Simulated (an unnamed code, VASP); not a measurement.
**One calculation of CdF2, two programs**

```xyz
3
Lattice="0.0000 2.8973 2.3892 2.7897 0.0000 2.3892 2.7897 2.8973 0.0000" Properties=species:S:1:pos:R:3 pbc="T T T"
Cd    0.0000    0.0000    0.0000
F     1.3948    1.4487    1.1946
F     4.1845    4.3460    3.5838
```

Change from the starting cell: strain +e along x and -e along y -0.0200, strain +e along z and -e/2 along x and y -0.1125.

Alike in both runs: task single point; functional PBEsol; k mesh 8 × 8 × 8; occupations gaussian, width 0.05 eV; no spin polarisation.

```csv
,VASP,unnamed code
version,VASP 6.6.1,unnamed code
potentials or method,"VASP PAW PBE potentials, release 64 (Cd, F)","scalar-relativistic, plane waves, PAW"
plane-wave cutoff (eV),520,520
valence electrons in the cell,26,34
```

|  | VASP | unnamed code | unnamed code less VASP |
| --- | --- | --- | --- |
| gap on the k mesh at the Fermi level (eV) | 2.05 | 2.08 | +0.034 |
| least direct gap on the mesh (eV) | 2.45 | 2.49 | +0.041 |
| pressure (GPa) | 1.9 | 1.1 | -0.79 |
| traceless stress, the component that is largest in VASP (GPa) | 14.54 | 14.75 | +0.207 |

VASP's potentials were made for PBE, not for PBEsol. With one functional, cell and mesh, what is left measures potentials, basis and numerics. VASP's potentials hold 26 valence electrons a cell and the unnamed code's 34, so a difference there can come from the potentials and not from the codes.

Time and hardware:

|  | VASP | unnamed code |
| --- | --- | --- |
| wall time | not given | 4.4 s |
| run on | 1 core | 1 thread |
| processor | virtual AMD Turin | Arm Neoverse V1 |
| launch command | `mpirun -np 1 vasp_std > vasp.out` | `dft run input.yaml --threads 1 --pin off --max-ram 2048MiB --backend cpu --events-out ev --progress --plain --runs-dir out` |

Each time is that of a single run on a host shared with other jobs, which can slow it. A run may also have computed things that aren't shown. The unnamed code was a development build. These times show the scale of the cost.
